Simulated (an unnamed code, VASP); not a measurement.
**LiBr in VASP and in the unnamed code**

Contents of INCAR:

```
ALGO = Normal
EDIFF = 1E-6
ENCUT = 750
GGA = PE
GGA_COMPAT = False
ISIF = 2
ISMEAR = -1
LASPH = True
LCHARG = False
LREAL = False
LWAVE = False
NBANDS = 12
NELM = 120
PREC = Accurate
SIGMA = 0.03
```

Contents of KPOINTS:

```
k-points
0
Gamma
  4 4 4
```

File POSCAR:

```
LiBr
1.0
    0.0000000000      2.7506500000      2.7506500000
    2.7506500000      0.0000000000      2.7506500000
    2.7506500000      2.7506500000      0.0000000000
Br Li
1 1
Direct
    0.5000000000      0.5000000000      0.5000000000
    0.0000000000      0.0000000000      0.0000000000
```

Contents of input.yaml:

```yaml
crystal:
  lattice:
    - [0.0, 2.75065, 2.75065]
    - [2.75065, 0.0, 2.75065]
    - [2.75065, 2.75065, 0.0]
  atoms:
    - { symbol: Br, position: [0.5, 0.5, 0.5] }
    - { symbol: Li, position: [0.0, 0.0, 0.0] }
kpoints:
  mp_grid: { grid: [4, 4, 4] }
scf:
  occupations: { method: fermi_dirac, width: 0.03 }
hamiltonian:
  xc: pbe
  pseudopotentials: { kind: all_electron, lapw: { basis_error: 0.002 } }
output:
  forces: true
  stress: true
  eigenvalues: true
```

Alike in both runs: task single point; functional PBE; k mesh 4 × 4 × 4; occupations fermi-dirac, width 0.03 eV; no spin polarisation.

|  | VASP | unnamed code |
| --- | --- | --- |
| version | VASP 6.6.1 | unnamed code |
| potentials or method | VASP PAW PBE potentials, release 64 (Br, Li_sv), cutoff 750 eV | all-electron LAPW, scalar-relativistic |

VASP gave:

| Quantity | Value |
| --- | --- |
| gap on the k mesh at the Fermi level (eV) | 4.94 |
| least direct gap on the mesh (eV) | 4.94 |
| pressure (GPa) | 0.2 |

Q: Estimate the unnamed code's values.

A: gap on the k mesh at the Fermi level (eV): 4.93; least direct gap on the mesh (eV): 4.93; pressure (GPa): 0.3.

The unnamed code ran all-electron here, and VASP with PAW potentials.

The k mesh is coarse, so the values compare programs but aren't converged.

How long it took:

- unnamed code: 1.1 s of wall time on 1 thread of an Intel Xeon 6975P-C (Granite Rapids), started by `dft run input.yaml --threads 1 --pin off --max-ram 2560MiB --backend cpu --events-out ev --progress --plain --runs-dir out`.

Each run was timed once on a shared host, so it is rough. A run may also have computed things that aren't shown. The unnamed code was a development build.
